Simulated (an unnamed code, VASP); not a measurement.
TiCu2GeS4: VASP beside the unnamed code

File POSCAR:

```
TiCu2GeS4
1.0
    0.0000000000      5.3049077000      0.0000000000
    5.3049077000      0.0000000000      0.0000000000
    2.6524538500      2.6524538500     -5.2445533600
Ti S Cu Ge
1 4 2 1
Direct
    0.0000000000      0.0000000000      0.0000000000
    0.3870000000      0.3870000000      0.7360000000
    0.6130000000      0.1230000000      0.2640000000
    0.8770000000      0.8770000000      0.7360000000
    0.1230000000      0.6130000000      0.2640000000
    0.7500000000      0.2500000000      0.5000000000
    0.2500000000      0.7500000000      0.5000000000
    0.5000000000      0.5000000000      0.0000000000
```

INCAR.step1

```
  PREC = Accurate
  ENCUT = 520
  ISMEAR = 0
  SIGMA = 0.142
  LREAL = F
  LASPH = T
  NELM = 150
  LMAXMIX = 4
  LDAU = T
  LDAUTYPE = 2
  LDAUL = -1 -1 2 -1
  LDAUU = 0 0 5.17 0
  LDAUJ = 0 0 0 0
  NBANDS = 46
  GGA = PE
  ALGO = Normal
  EDIFF = 1E-4
  LWAVE = T
  LCHARG = F
```

File INCAR.step2:

```
  PREC = Accurate
  ENCUT = 520
  EDIFF = 1E-6
  ISMEAR = 0
  SIGMA = 0.142
  LREAL = F
  LASPH = T
  NELM = 150
  ALGO = Normal
  ISIF = 2
  LWAVE = F
  LCHARG = F
  LMAXMIX = 4
  LDAU = T
  LDAUTYPE = 2
  LDAUL = -1 -1 2 -1
  LDAUU = 0 0 5.17 0
  LDAUJ = 0 0 0 0
  LDAUPRINT = 1
  METAGGA = R2SCAN
  LMIXTAU = T
  NBANDS = 46
  ISTART = 1
```

Contents of KPOINTS:

```
regular mesh
0
Gamma
  5 5 5
```

Input for the unnamed code:

```yaml
crystal:
  lattice:
    - [0.0, 5.3049077, 0.0]
    - [5.3049077, 0.0, 0.0]
    - [2.65245385, 2.65245385, -5.24455336]
  atoms:
    - { symbol: Ti, position: [0.0, 0.0, 0.0] }
    - { symbol: S, position: [0.387, 0.387, 0.736] }
    - { symbol: S, position: [0.613, 0.123, 0.264] }
    - { symbol: S, position: [0.877, 0.877, 0.736] }
    - { symbol: S, position: [0.123, 0.613, 0.264] }
    - { symbol: Cu, position: [0.75, 0.25, 0.5] }
    - { symbol: Cu, position: [0.25, 0.75, 0.5] }
    - { symbol: Ge, position: [0.5, 0.5, 0.0] }
kpoints:
  mp_grid: { grid: [5, 5, 5], shift: [0, 0, 0] }
magnetization:
  spin_polarized: false
scf:
  occupations: { method: gaussian, width: 0.142 }
  lower_state_search: "off"
  max_iter: 200
hamiltonian:
  pseudopotentials: { kind: paw }
  xc: r2scan
  hubbard:
    projectors: all-electron-ortho-atomic
    sites: [{ species: Cu, l: d, u_eff: 5.17 }]
basis:
  ecutwfc: 500
  fft_grid_basis: typed
output:
  forces: true
  stress: true
  eigenvalues: true
  bader: true
  populations: true
  elf: true
  write_potential: true
  volumetric_format: npy
  dos:
    e_range: [-12, 8]
    de: 0.05
    projected: { site_lists: { Cu: [Cu], Ge: [Ge], S: [S], Ti: [Ti] } }
checkpoint:
  read: saved_state
```

Alike in both runs: task single point; functional r2SCAN; k mesh 5 × 5 × 5; occupations gaussian, width 0.142 eV; no spin polarisation; Hubbard terms Cu d U = 5.17 eV.

|  | VASP | unnamed code |
| --- | --- | --- |
| version | VASP 6.6.1 | unnamed code |
| potentials or method | VASP PAW PBE potentials, release 64 (Ti_sv, S, Cu, Ge_d) | PAW plane waves |
| plane-wave cutoff (eV) | 520 | 500 |
| valence electrons in the cell | 72 | 88 |

|  | VASP | unnamed code | unnamed code less VASP |
| --- | --- | --- | --- |
| pressure (GPa) | 4.3 | 5.3 | +0.92 |
| traceless stress, the component that is largest in VASP (GPa) | -1.12 | -1.31 | -0.193 |
| rms of the force components (eV/Å) | 0.380 | 0.404 | +0.0244 |

VASP's potentials were made for PBE, not for r2SCAN. The programs project onto different local orbitals, so the same U acts differently, and such runs can settle in different states. Atom by atom the forces differ by 0.087 eV/Å (rms over components). VASP's potentials hold 72 valence electrons a cell and the unnamed code's 88, so a difference there can come from the potentials and not from the codes.
